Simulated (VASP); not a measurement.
# CoSi (P2_13) in VASP: relaxation of cell and atoms with PBEsol

Aim: the relaxation of cell and atoms of CoSi with PBEsol.

Program: VASP 6.6.1. These are calculated values, not measurements. Logs are shortened: lines on timing, memory, paths and dates and some standing lists are left out, and cuts for length are marked.

**1. The cell of the first run**

Symmetry: P2_13, No. 198, cubic system. The conventional cell has a = 4.386 Å, b = 4.386 Å, c = 4.386 Å, α = 90.00°, β = 90.00°, γ = 90.00°. Co (site symmetry 3) has 7 Si at 2.30 to 2.40 Å and 6 Co at 2.70 Å within 3.0 Å. Within 3.0 Å of Si (site symmetry 3) lie 7 Co at 2.30 to 2.40 Å and 6 Si at 2.71 Å.

**2. Relaxation of cell and atoms, PBEsol**

File INCAR:

```
ALGO     = Normal         # electronic algorithm
EDIFF    = 1E-7           # SCF threshold, eV
EDIFFG   = -0.001         # ionic threshold
ENCUT    = 600            # plane-wave cutoff, eV
GGA      = PS             # functional
IBRION   = 2              # ionic algorithm
ISIF     = 3              # what is computed and relaxed
ISMEAR   = -1             # smearing method
LASPH    = True           # aspherical terms in the spheres
LCHARG   = False          # write CHGCAR
LREAL    = False          # projectors in reciprocal space
LWAVE    = False          # write WAVECAR
NELM     = 100            # most SCF steps
NSW      = 80             # ionic steps
PREC     = Accurate       # precision mode
SIGMA    = 0.15           # smearing width, eV
```

File KPOINTS:

```
k-points
0
Gamma
  8 8 8
```

File POSCAR:

```
CoSi
1.0
    4.3858255942      0.0000000000      0.0000000000
    0.0000000000      4.3858255942      0.0000000000
    0.0000000000      0.0000000000      4.3858255942
Co Si
4 4
Direct
    0.1456444670      0.1456444670      0.1456444670
    0.3543555330      0.8543555330      0.6456444670
    0.6456444670      0.3543555330      0.8543555330
    0.8543555330      0.6456444670      0.3543555330
    0.8433288428      0.8433288428      0.8433288428
    0.6566711572      0.1566711572      0.3433288428
    0.3433288428      0.6566711572      0.1566711572
    0.1566711572      0.3433288428      0.6566711572
```

Potentials or basis: VASP PAW PBE potentials, release 64 (Co, Si).

Launch:

```
$ cat potpaw_PBE.64/Co/POTCAR potpaw_PBE.64/Si/POTCAR > POTCAR
$ mpirun -np 1 vasp_std > vasp.out
```

OUTCAR:

```text
EDIFF = 1E-7
   EDIFFG = -0.001
   ENCUT = 600
   GGA = PS
   IBRION = 2
   ISIF = 3
   ISMEAR = -1
   LASPH = True
   LREAL = False
   NELM = 100
   NSW = 80
   PREC = Accurate

 ion  position               nearest neighbor table
   1  0.146  0.146  0.146-   5 2.30   6 2.31   7 2.31   8 2.31   7 2.40   8 2.40   6 2.40   3 2.70
                             4 2.70   2 2.70   2 2.70   4 2.70   3 2.70
   2  0.354  0.854  0.646-   6 2.30   5 2.31   7 2.31   8 2.31   7 2.40   8 2.40   5 2.40   1 2.70
                             1 2.70   3 2.70   3 2.70   4 2.70   4 2.70
   3  0.646  0.354  0.854-   7 2.30   6 2.31   5 2.31   8 2.31   8 2.40   6 2.40   5 2.40   1 2.70
                             4 2.70   2 2.70   2 2.70   4 2.70   1 2.70
   4  0.854  0.646  0.354-   8 2.30   6 2.31   7 2.31   5 2.31   6 2.40   5 2.40   7 2.40   1 2.70
                             3 2.70   2 2.70   1 2.70   2 2.70   3 2.70
   5  0.843  0.843  0.843-   1 2.30   2 2.31   3 2.31   4 2.31   3 2.40   4 2.40   2 2.40   6 2.71
                             7 2.71   8 2.71   6 2.71   8 2.71   7 2.71
   6  0.657  0.157  0.343-   2 2.30   1 2.31   3 2.31   4 2.31   3 2.40   4 2.40   1 2.40   8 2.71
                             5 2.71   5 2.71   7 2.71   7 2.71   8 2.71
   7  0.343  0.657  0.157-   3 2.30   2 2.31   1 2.31   4 2.31   4 2.40   2 2.40   1 2.40   8 2.71
                             5 2.71   8 2.71   6 2.71   6 2.71   5 2.71
   8  0.157  0.343  0.657-   4 2.30   2 2.31   3 2.31   1 2.31   2 2.40   1 2.40   3 2.40   7 2.71
                             5 2.71   7 2.71   5 2.71   6 2.71   6 2.71

  LATTYP: Found a simple cubic cell.
 ALAT       =     4.3858255942

  Lattice vectors:

 A1 = (   4.3858255942,   0.0000000000,   0.0000000000)
 A2 = (   0.0000000000,   4.3858255942,   0.0000000000)
 A3 = (   0.0000000000,   0.0000000000,   4.3858255942)

Analysis of symmetry for initial positions (statically):
=====================================================================
 Subroutine PRICEL returns:
 Original cell was already a primitive cell.

 Routine SETGRP: Setting up the symmetry group for a
 simple cubic supercell.

 Subroutine GETGRP returns: Found 12 space group operations
 (whereof  3 operations were pure point group operations)
 out of a pool of 48 trial point group operations.

The static configuration has the point symmetry C_3 .
 The point group associated with its full space group is T   .

Analysis of symmetry for dynamics (positions and initial velocities):
=====================================================================
 Subroutine PRICEL returns:
 Original cell was already a primitive cell.

 Routine SETGRP: Setting up the symmetry group for a
 simple cubic supercell.

 Subroutine GETGRP returns: Found 12 space group operations
 (whereof  3 operations were pure point group operations)
 out of a pool of 48 trial point group operations.

The dynamic configuration has the point symmetry C_3 .
 The point group associated with its full space group is T   .

 Subroutine INISYM returns: Found 12 space group operations
 (whereof  3 operations are pure point group operations),
 and found     1 'primitive' translations

----------------------------------------------------------------------------------------

                                     Primitive cell

  volume of cell :      84.3634

  direct lattice vectors                    reciprocal lattice vectors
     4.385825594  0.000000000  0.000000000     0.228007243  0.000000000  0.000000000
     0.000000000  4.385825594  0.000000000     0.000000000  0.228007243  0.000000000
     0.000000000  0.000000000  4.385825594     0.000000000  0.000000000  0.228007243

  length of vectors
     4.385825594  4.385825594  4.385825594     0.228007243  0.228007243  0.228007243

  position of ions in fractional coordinates (direct lattice)
     0.145644467  0.145644467  0.145644467
     0.354355533  0.854355533  0.645644467
     0.645644467  0.354355533  0.854355533
     0.854355533  0.645644467  0.354355533
     0.843328843  0.843328843  0.843328843
     0.656671157  0.156671157  0.343328843
     0.343328843  0.656671157  0.156671157
     0.156671157  0.343328843  0.656671157

  ion indices of the primitive-cell ions
   primitive index   ion index
                 1           1
                 2           2
                 3           3
                 4           4
                 5           5
                 6           6
[... 26 lines left out ...]

 Found     45 irreducible k-points:

 Following reciprocal coordinates:
            Coordinates               Weight
  0.000000  0.000000  0.000000      1.000000
  0.125000  0.000000  0.000000      6.000000
  0.250000  0.000000  0.000000      6.000000
  0.375000  0.000000  0.000000      6.000000
  0.500000  0.000000  0.000000      3.000000
  0.125000  0.125000  0.000000     12.000000
[... 16 lines left out ...]
  0.250000  0.125000  0.125000     24.000000
  0.375000  0.125000  0.125000     24.000000
 [... further k-points ...]
   k-points           NKPTS =     45   k-points in BZ     NKDIM =     45   number of bands    NBANDS=     31
   number of dos      NEDOS =    301   number of ions     NIONS =      8
   total plane-waves  NPLWV =  46656
   dimension x,y,z NGX =    36 NGY =   36 NGZ =   36
   dimension x,y,z NGXF=    72 NGYF=   72 NGZF=   72
   ions per type =               4   4
   NGX,Y,Z   is equivalent  to a cutoff of  13.65, 13.65, 13.65 a.u.
   NGXF,Y,Z  is equivalent  to a cutoff of  27.29, 27.29, 27.29 a.u.
 SYSTEM =  unknown system
   PREC   = accura    normal or accurate (medium, high low for compatibility)
   ISTART =      0    job   : 0-new  1-cont  2-samecut
   ICHARG =      2    charge: 1-file 2-atom 10-const
   ISPIN  =      1    spin polarized calculation?
   LNONCOLLINEAR =      F non collinear calculations
   LSORBIT =      F    spin-orbit coupling
   LASPH  =      T    aspherical Exc in radial PAW
   ENCUT  =  600.0 eV  44.10 Ry    6.64 a.u.   8.76  8.76  8.76*2*pi/ulx,y,z
   NELM   =    100;   NELMIN=  2; NELMDL= -5     # of ELM steps
   EDIFF  = 0.1E-06   stopping-criterion for ELM
   LREAL  =      F    real-space projection
   EDIFFG = -.1E-02   stopping-criterion for IOM
   NSW    =     80    number of steps for IOM
   IBRION =      2    ionic relax: 0-MD 1-quasi-New 2-CG
   NFREE  =      1    steps in history (QN), initial steepest desc. (CG)
   ISIF   =      3    stress and relaxation
   ISYM   =      2    0-nonsym 1-usesym 2-fastsym
   POTIM  = 0.5000    time-step for ionic-motion
   TEBEG  =    0.0;   TEEND  =   0.0 temperature during run
   PSTRESS=    0.0 pullay stress
   NELECT =      52.0000    total number of electrons
   NUPDOWN=      -1.0000    fix difference up-down
   EMIN   =  10.00;   EMAX   =-10.00  energy-range for DOS
   EFERMI =   0.00;   METHOD = LEGACY
   ISMEAR =    -1;   SIGMA  =   0.15  broadening in eV -4-tet -1-fermi 0-gaus
   EFERMI_NEDOS =   21; number of points for ismear=-14 and -15
   IALGO  =     38    algorithm
   IMIX   =      4    mixing-type and parameters
     AMIX     =   0.40;   BMIX     =  1.00
     AMIX_MAG =   1.60;   BMIX_MAG =  1.00
  volume/ion in A,a.u.               =      10.55        71.16
  Fermi-wavevector in a.u.,A,eV,Ry     =   1.393236  2.632834 26.410346  1.941106
  Thomas-Fermi vector in A             =   2.516901
   LORBIT       =      0    0 simple, 1 ext, 2 COOP (PROOUT), +10 PAW based schemes
   GGA     = PS    functional components
   LHFCALC =     F    Hartree Fock is set to
   AEXX    =    0.0000 exact exchange contribution
   IVDW    =     0    specifies the selected vdW correction
   LEPSILON=     F    determine dielectric tensor
   LRPA    =     F    only Hartree local field effects (RPA)
 conjugate gradient relaxation of ions
 non-spin polarized calculation
  energy-cutoff  :      600.00
  volume of cell :       84.36
 maximum number of plane-waves:      2841
   NGX = 17   NGY = 17   NGZ = 17

--------------------------------------- Ionic step        1  -------------------------------------------

 number of electron      51.9999988 magnetization

 Free energy of the ion-electron system (eV)
  ---------------------------------------------------
  ext. energy  EPLUGINS =         0.00000000
  ---------------------------------------------------
  free energy    TOTEN  =       -59.90388016 eV

  energy without entropy =      -59.70054726  energy(sigma->0) =      -59.80221371

------------------------ aborting loop because EDIFF is reached ----------------------------------------

  FORCE on cell =-STRESS in cart. coord.  units (eV):
  Direction    XX          YY          ZZ          XY          YZ          ZX
  --------------------------------------------------------------------------------------
  -------------------------------------------------------------------------------------
  Total        0.2440727      0.2440727      0.2440727      0.0000000      0.0000000      0.0000000
  in kB        4.6352772      4.6352772      4.6352772      0.0000000      0.0000000      0.0000000
  external PRESSURE =       4.6352772 kB  Pullay stress =       0.0000000 kB
[... 107 lines left out ...]
  FREE ENERGIE OF THE ION-ELECTRON SYSTEM (eV)
  ---------------------------------------------------
  free  energy   TOTEN  =       -59.9041133026 eV

  energy  without entropy=      -59.6998837620  energy(sigma->0) =      -59.80199853

[... ionic steps 4 to 9 ...]

--------------------------------------- Ionic step       10  -------------------------------------------

 number of electron      51.9999988 magnetization

------------------------ aborting loop because EDIFF is reached ----------------------------------------
[... 79 lines left out ...]
--------------------------------------- Ionic step       12  -------------------------------------------

 number of electron      51.9999988 magnetization

 Free energy of the ion-electron system (eV)
  ---------------------------------------------------
  ext. energy  EPLUGINS =         0.00000000
  ---------------------------------------------------
  free energy    TOTEN  =       -59.90413165 eV

  energy without entropy =      -59.69976263  energy(sigma->0) =      -59.80194714

 E-fermi :  12.5800     XC(G=0): -13.1193

 val. band max:       12.4358595383   @ k =   0.5000   0.5000   0.3750
 cond. band min:      12.5805707288   @ k =   0.3750   0.3750   0.3750
 fundamental gap:      0.1447111905
 Fermi energy:        12.5799884600

 k-point     1 :       0.0000    0.0000    0.0000
  band No.  band energies     occupation
      1      -1.4687      2.00000
      2       4.1377      2.00000
      3       4.1377      2.00000
      4       4.1377      2.00000
      5       6.8129      2.00000
      6       6.8129      2.00000
[... 805 lines left out ...]
     30      14.5227      0.00000
     31      15.4037      0.00000

 [... further k-points ...]

------------------------ aborting loop because EDIFF is reached ----------------------------------------

  FORCE on cell =-STRESS in cart. coord.  units (eV):
  Direction    XX          YY          ZZ          XY          YZ          ZX
  --------------------------------------------------------------------------------------
  -------------------------------------------------------------------------------------
  Total        0.0068916      0.0068916      0.0068916      0.0000000     -0.0000000      0.0000000
  in kB        0.1306229      0.1306229      0.1306229      0.0000000     -0.0000000      0.0000000
  external PRESSURE =       0.1306229 kB  Pullay stress =       0.0000000 kB
[... 23 lines left out ...]
  FREE ENERGIE OF THE ION-ELECTRON SYSTEM (eV)
  ---------------------------------------------------
  free  energy   TOTEN  =       -59.9041316530 eV

  energy  without entropy=      -59.6997626320  energy(sigma->0) =      -59.80194714

 reached required accuracy - stopping structural energy minimisation
```

It took 7.5 min on 1 thread of Intel Xeon 6975P-C (Granite Rapids), shared host; peak memory 0.27 GiB.

Results:

| Property | Result |
| --- | --- |
| Free energy | -59.9041 eV |
| Relaxed volume | 10.57 Å³/atom |
| Relaxed cell | a = 4.389 Å, b = 4.389 Å, c = 4.389 Å, α = 90.00°, β = 90.00°, γ = 90.00° |
| Space group after relaxing (to 0.1 Å) | P2_13 (No. 198) |
| Energy gained by relaxing | 0.0 meV/atom |
| Ionic steps | 12 |
| Pressure after relaxing | 0.0 GPa |
| Band gap on the k mesh | zero (bands 26 and 27 overlap by 0.22 eV) |

Step by step:
```tsv
step	energy change (eV)	largest force (eV/Å)	pressure (GPa)	volume (Å³)
1	0.0000	0.0057	0.46	84.36
2	0.0002	0.0127	-0.60	84.74
3	-0.0002	0.0087	0.00	84.52
4	-0.0002	0.0088	0.00	84.53
5	-0.0001	0.0107	-0.31	84.63
6	-0.0002	0.0088	-0.01	84.53
7	-0.0002	0.0059	0.03	84.53
8	-0.0003	0.0020	-0.02	84.54
9	-0.0003	0.0003	-0.06	84.54
10	-0.0002	0.0030	0.10	84.50
11	-0.0003	0.0008	0.03	84.53
12	-0.0003	0.0005	0.01	84.53
```

Final structure:
```xyz
8
Lattice="4.3887 0.0000 0.0000 0.0000 4.3887 0.0000 0.0000 0.0000 4.3887" Properties=species:S:1:pos:R:3 pbc="T T T"
Co    0.6385    0.6385    0.6385
Co    1.5559    3.7502    2.8329
Co    2.8329    1.5559    3.7502
Co    3.7502    2.8329    1.5559
Si    3.7010    3.7010    3.7010
Si    2.8821    0.6877    1.5067
Si    1.5067    2.8821    0.6877
Si    0.6877    1.5067    2.8821
```

Levels at points of the mesh, in eV from the Fermi level:
```tsv
k point	band 23	band 24	band 25	band 26	band 27	band 28	band 29	band 30
(0.00, 0.00, 0.00)	-0.94	-0.94	-0.15	-0.15	-0.15	2.50	2.50	2.50
(0.50, 0.00, 0.00)	-0.81	-0.81	-0.65	-0.65	0.90	0.90	1.45	1.45
(0.50, 0.50, 0.00)	-1.18	-1.18	-0.18	-0.18	0.48	0.48	1.98	1.98
(0.50, 0.50, 0.50)	-1.42	-1.42	-0.37	-0.37	-0.37	-0.37	5.47	5.47
```

Caveat: the PAW data sets were made with another functional, which shifts forces and pressure a little; the run has no spin polarisation. Spin polarisation is off, so any magnetic state and its effect on volume and gap are missing.
